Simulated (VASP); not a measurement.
# Dy3O2 (P6/mmm) in VASP: relaxation of cell and atoms with PBE

Aim: the relaxation of cell and atoms of Dy3O2 with PBE.

Everything below comes from runs of VASP 6.6.1. Logs are shortened: lines on timing, memory, paths and dates and some standing lists are left out, and cuts for length are marked.

## 1. The cell of the first run

Symmetry: P6/mmm, No. 191, hexagonal system. The conventional cell has a = 5.610 Å, b = 5.610 Å, c = 3.865 Å, α = 90.00°, β = 90.00°, γ = 120.00°. Within 3.7 Å of Dy (site symmetry mmm) lie 4 Dy at 2.80 Å and 4 O at 2.95 Å. Within 2.4 Å of O (site symmetry 6mm) lie 2 O at 1.84 to 2.03 Å.

The cell was generated, and may not be a known phase.

## 2. Relaxation of cell and atoms, PBE

The input, INCAR:

```
SYSTEM = Dy3O2
ALGO     = Normal         ! electronic algorithm
EDIFF    = 1E-7           ! SCF threshold, eV
EDIFFG   = -0.01          ! ionic threshold
ENCUT    = 600            ! plane-wave cutoff, eV
GGA      = PE             ! functional
GGA_COMPAT= .False.      
IBRION   = 2              ! ionic algorithm
ISIF     = 3              ! what is computed and relaxed
ISMEAR   = 0              ! smearing method
LASPH    = .True.         ! aspherical terms in the spheres
LCHARG   = .False.        ! write CHGCAR
LMAXMIX  = 6              ! l up to which the mixer works
LREAL    = .False.        ! projectors in reciprocal space
LWAVE    = .False.        ! write WAVECAR
NELM     = 200            ! most SCF steps
NELMIN   = 4            
NSW      = 100            ! ionic steps
PREC     = Accurate       ! precision mode
SIGMA    = 0.1            ! smearing width, eV
```

The input, KPOINTS:

```
k-points
0
Gamma
  12 12 10
  0 0 0
```

The input, POSCAR:

```
Dy3O2
1.0
    5.6097734924      0.0000000000      0.0000000000
   -2.8048867462      4.8582063539      0.0000000000
    0.0000000000      0.0000000000      3.8649753299
Dy O
3 2
Direct
    0.5000000000      0.0000000000      0.0000000000
    0.0000000000      0.5000000000      0.0000000000
    0.5000000000      0.5000000000      0.0000000000
    0.0000000000      0.0000000000      0.7622109004
    0.0000000000      0.0000000000      0.2377890996
```

Potentials or basis: VASP PAW PBE potentials, release 64 (Dy_3, O), 4f in core.

Run with:

```sh
$ cat potpaw_PBE.64/Dy_3/POTCAR potpaw_PBE.64/O/POTCAR > POTCAR
$ mpirun -np 1 vasp_std > vasp.out
```

OUTCAR:

```text
SYSTEM = Dy3O2
   EDIFF = 1E-7
   EDIFFG = -0.01
   ENCUT = 600
   GGA = PE
   IBRION = 2
   ISIF = 3
   ISMEAR = 0
   LASPH = .True.
   LREAL = .False.
   NELM = 200
   NELMIN = 4
   NSW = 100
   PREC = Accurate

 ion  position               nearest neighbor table
   1  0.500  0.000  0.000-   2 2.80   3 2.80   3 2.80   2 2.80
   2  0.000  0.500  0.000-   3 2.80   3 2.80   1 2.80   1 2.80
   3  0.500  0.500  0.000-   2 2.80   2 2.80   1 2.80   1 2.80
   4  0.000  0.000  0.762-   5 1.84
   5  0.000  0.000  0.238-   4 1.84

  LATTYP: Found a hexagonal cell.
 ALAT       =     5.6097734924
 C/A-ratio  =     0.6889717268

  Lattice vectors:

 A1 = (   5.6097734924,   0.0000000000,   0.0000000000)
 A2 = (  -2.8048867462,   4.8582063539,   0.0000000000)
 A3 = (   0.0000000000,   0.0000000000,   3.8649753299)

Analysis of symmetry for initial positions (statically):
=====================================================================
 Subroutine PRICEL returns:
 Original cell was already a primitive cell.

 Routine SETGRP: Setting up the symmetry group for a
 hexagonal supercell.

 Subroutine GETGRP returns: Found 24 space group operations
 (whereof 24 operations were pure point group operations)
 out of a pool of 24 trial point group operations.

The static configuration has the point symmetry D_6h.

Analysis of symmetry for dynamics (positions and initial velocities):
=====================================================================
 Subroutine PRICEL returns:
 Original cell was already a primitive cell.

 Routine SETGRP: Setting up the symmetry group for a
 hexagonal supercell.

 Subroutine GETGRP returns: Found 24 space group operations
 (whereof 24 operations were pure point group operations)
 out of a pool of 24 trial point group operations.

The dynamic configuration has the point symmetry D_6h.

 Subroutine INISYM returns: Found 24 space group operations
 (whereof 24 operations are pure point group operations),
 and found     1 'primitive' translations

----------------------------------------------------------------------------------------

                                     Primitive cell

  volume of cell :     105.3339

  direct lattice vectors                    reciprocal lattice vectors
     5.609773492  0.000000000  0.000000000     0.178260317  0.102918642  0.000000000
    -2.804886746  4.858206354  0.000000000     0.000000000  0.205837284  0.000000000
     0.000000000  0.000000000  3.864975330     0.000000000  0.000000000  0.258733864

  length of vectors
     5.609773492  5.609773492  3.864975330     0.205837284  0.205837284  0.258733864
[... 74 lines left out ...]
   ions per type =               3   2
   NGX,Y,Z   is equivalent  to a cutoff of  14.22, 14.22, 13.76 a.u.
   NGXF,Y,Z  is equivalent  to a cutoff of  28.45, 28.45, 27.53 a.u.
 SYSTEM =  Dy3O2
   PREC   = accura    normal or accurate (medium, high low for compatibility)
   ISTART =      0    job   : 0-new  1-cont  2-samecut
   ICHARG =      2    charge: 1-file 2-atom 10-const
   ISPIN  =      1    spin polarized calculation?
   LNONCOLLINEAR =      F non collinear calculations
   LSORBIT =      F    spin-orbit coupling
   LASPH  =      T    aspherical Exc in radial PAW
   ENCUT  =  600.0 eV  44.10 Ry    6.64 a.u.  11.20 11.20  7.72*2*pi/ulx,y,z
   NELM   =    200;   NELMIN=  4; NELMDL= -5     # of ELM steps
   EDIFF  = 0.1E-06   stopping-criterion for ELM
   LREAL  =      F    real-space projection
   EDIFFG = -.1E-01   stopping-criterion for IOM
   NSW    =    100    number of steps for IOM
   IBRION =      2    ionic relax: 0-MD 1-quasi-New 2-CG
   NFREE  =      1    steps in history (QN), initial steepest desc. (CG)
   ISIF   =      3    stress and relaxation
   ISYM   =      2    0-nonsym 1-usesym 2-fastsym
   POTIM  = 0.5000    time-step for ionic-motion
   TEBEG  =    0.0;   TEEND  =   0.0 temperature during run
   PSTRESS=    0.0 pullay stress
   NELECT =      39.0000    total number of electrons
   NUPDOWN=      -1.0000    fix difference up-down
   EMIN   =  10.00;   EMAX   =-10.00  energy-range for DOS
   EFERMI =   0.00;   METHOD = LEGACY
   ISMEAR =     0;   SIGMA  =   0.10  broadening in eV -4-tet -1-fermi 0-gaus
   EFERMI_NEDOS =   21; number of points for ismear=-14 and -15
   IALGO  =     38    algorithm
   IMIX   =      4    mixing-type and parameters
     AMIX     =   0.40;   BMIX     =  1.00
     AMIX_MAG =   1.60;   BMIX_MAG =  1.00
  volume/ion in A,a.u.               =      21.07       142.17
  Fermi-wavevector in a.u.,A,eV,Ry     =   1.175548  2.221464 18.802069  1.381913
  Thomas-Fermi vector in A             =   2.311927
   LORBIT       =      0    0 simple, 1 ext, 2 COOP (PROOUT), +10 PAW based schemes
   GGA     = PE    functional components
   LHFCALC =     F    Hartree Fock is set to
   AEXX    =    0.0000 exact exchange contribution
   IVDW    =     0    specifies the selected vdW correction
   LEPSILON=     F    determine dielectric tensor
   LRPA    =     F    only Hartree local field effects (RPA)
 conjugate gradient relaxation of ions
 non-spin polarized calculation
 Gauss-broadening in eV      SIGMA  =   0.10
  energy-cutoff  :      600.00
  volume of cell :      105.33
 maximum number of plane-waves:      3546
 NGX is ok and might be reduce to    48
   NGX = 23   NGY = 23   NGZ = 15

--------------------------------------- Ionic step        1  -------------------------------------------

 number of electron      39.0000006 magnetization

 Free energy of the ion-electron system (eV)
  ---------------------------------------------------
  ext. energy  EPLUGINS =         0.00000000
  ---------------------------------------------------
  free energy    TOTEN  =       -22.08234486 eV

  energy without entropy =      -22.06502063  energy(sigma->0) =      -22.07368274

 E-fermi :   3.2320     XC(G=0): -10.0792

 val. band max:        3.2263442083   @ k =   0.2500   0.2500   0.2000
 cond. band min:       3.2329779170   @ k =   0.1667   0.0833   0.2000
 fundamental gap:      0.0066337087
 Fermi energy:         3.2319928615
[... 1367 lines left out ...]
  FREE ENERGIE OF THE ION-ELECTRON SYSTEM (eV)
  ---------------------------------------------------
  free  energy   TOTEN  =       -22.1092530185 eV

  energy  without entropy=      -22.0896570775  energy(sigma->0) =      -22.09945505

[... ionic steps 4 to 15 ...]

--------------------------------------- Ionic step       16  -------------------------------------------

 number of electron      38.9999992 magnetization

------------------------ aborting loop because EDIFF is reached ----------------------------------------
[... 73 lines left out ...]
--------------------------------------- Ionic step       18  -------------------------------------------

 number of electron      38.9999992 magnetization

 Free energy of the ion-electron system (eV)
  ---------------------------------------------------
  ext. energy  EPLUGINS =         0.00000000
  ---------------------------------------------------
  free energy    TOTEN  =       -22.40315571 eV

  energy without entropy =      -22.38017012  energy(sigma->0) =      -22.39166292

 E-fermi :   3.1516     XC(G=0):  -9.8020

 val. band max:        3.1476313342   @ k =   0.5000   0.0000   0.5000
 cond. band min:       3.1517803175   @ k =   0.2500   0.0833   0.4000
 fundamental gap:      0.0041489833
 Fermi energy:         3.1515621468
[... 656 lines left out ...]
  FREE ENERGIE OF THE ION-ELECTRON SYSTEM (eV)
  ---------------------------------------------------
  free  energy   TOTEN  =       -22.4031557137 eV

  energy  without entropy=      -22.3801701179  energy(sigma->0) =      -22.39166292

 reached required accuracy - stopping structural energy minimisation
```

Run time: 33 min. Hardware: 1 thread of Intel Xeon 6975P-C (Granite Rapids), shared host; peak memory 0.53 GiB.

Results:

```
Free energy                           : -22.4032 eV
Relaxed volume                        : 22.39 Å³/atom
Relaxed cell                          : a = 5.812 Å, b = 5.812 Å, c = 3.827 Å, α = 90.00°, β = 90.00°, γ = 120.00°
Space group after relaxing (to 0.1 Å) : P6/mmm (No. 191)
Energy gained by relaxing             : 64.2 meV/atom
Ionic steps                           : 18
Pressure after relaxing               : 0.0 GPa
Band gap on the k mesh                : zero (an odd number of electrons rules out a gap without spin polarisation)
```

The path:
```
step  energy change (eV)  largest force (eV/Å)  pressure (GPa)  volume (Å³)
   1              0.0000                0.3016            0.98       105.33
   2             -0.0161                0.3575            0.12       107.30
   3             -0.0269                0.6441           -1.55       112.04
   4             -0.0329                0.7132           -1.63       112.41
   5             -0.0564                0.9393           -1.86       113.52
   6             -0.1275                1.3246           -2.19       115.75
   7             -0.2472                0.1925           -2.20       120.32
   8             -0.2467                0.5429           -2.28       119.69
   9             -0.2479                0.3591           -2.25       120.03
  10             -0.2676                0.5928           -1.29       118.44
  11             -0.2679                0.4754           -1.40       118.62
  12             -0.2862                0.3856           -1.08       117.10
  13             -0.3156                0.1199            0.02       112.63
  14             -0.3166                0.0600            0.30       111.67
  15             -0.3196                0.0014            0.16       111.80
  16             -0.3207                0.0629            0.01       111.94
  17             -0.3208                0.0421            0.06       111.97
  18             -0.3208                0.0012            0.04       111.95
```

Final structure:
```
CELL_PARAMETERS angstrom
5.81223 0.00000 0.00000
-2.90612 5.03354 0.00000
0.00000 0.00000 3.82667
ATOMIC_POSITIONS crystal
Dy 0.50000 0.00000 0.00000
Dy 0.00000 0.50000 0.00000
Dy 0.50000 0.50000 0.00000
O 0.00000 0.00000 0.80596
O 0.00000 0.00000 0.19404
```

Caveat: spin-orbit coupling is left out, which moves the levels of the heavy elements; the 4f electrons are frozen in the core, so they carry no moment and show no levels; an odd number of electrons without spin polarisation forces a metal; a magnetic or distorted state may lie lower; the run has no spin polarisation.
